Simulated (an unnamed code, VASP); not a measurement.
# Two plane-wave programs on IrO2

```xyz
6
Lattice="4.4716 0.0000 0.0000 0.0000 4.4716 0.0000 0.0000 0.0000 3.1536" Properties=species:S:1:pos:R:3 pbc="T T T"
Ir    0.0000    0.0000    0.0000
Ir    2.2358    2.2358    1.5768
O     1.3807    1.3807    0.0000
O     0.8550    3.6165    1.5768
O     3.0908    3.0908    0.0000
O     3.6165    0.8550    1.5768
```

Alike in both runs: functional PBEsol; k mesh 8 × 8 × 12; occupations gaussian, width 0.1 eV; no spin polarisation.

The unnamed code relaxed the structure, and its values are those at the end. VASP's run is a single point on that final structure, the one shown.

```csv
,VASP,unnamed code
version,VASP 6.6.1,unnamed code
potentials or method,"VASP PAW PBE potentials, release 64 (Ir, O)","scalar-relativistic, plane waves, PAW"
plane-wave cutoff (eV),600,420
valence electrons in the cell,42,58
```

```csv
,VASP,unnamed code,unnamed code less VASP
gap on the k mesh at the Fermi level (eV),none,none,-
pressure (GPa),2.8,0.0,-2.79
```

VASP's potentials were made for PBE, not for PBEsol. A gap of «none» marks a metal or a gap that the smearing closes. VASP's potentials hold 42 valence electrons a cell and the unnamed code's 58, so a difference there can come from the potentials and not from the codes.

Spin-orbit coupling is off throughout.

Cost of the runs:

|  | unnamed code | VASP |
| --- | --- | --- |
| wall time | 56 s | not given |
| run on | 2 threads | 1 core |
| processor | Arm Neoverse V1 | virtual AMD Turin |
| launch command | `dft run input.yaml --threads 2 --pin off --max-ram 5120MiB --backend cpu --events-out ev --progress --plain --runs-dir out` | `mpirun -np 1 vasp_std > vasp.out` |

Each run was timed once on a host shared with other jobs, which can slow it. The unnamed code's time covers its whole relaxation, of 7 steps. The unnamed code was a development build.
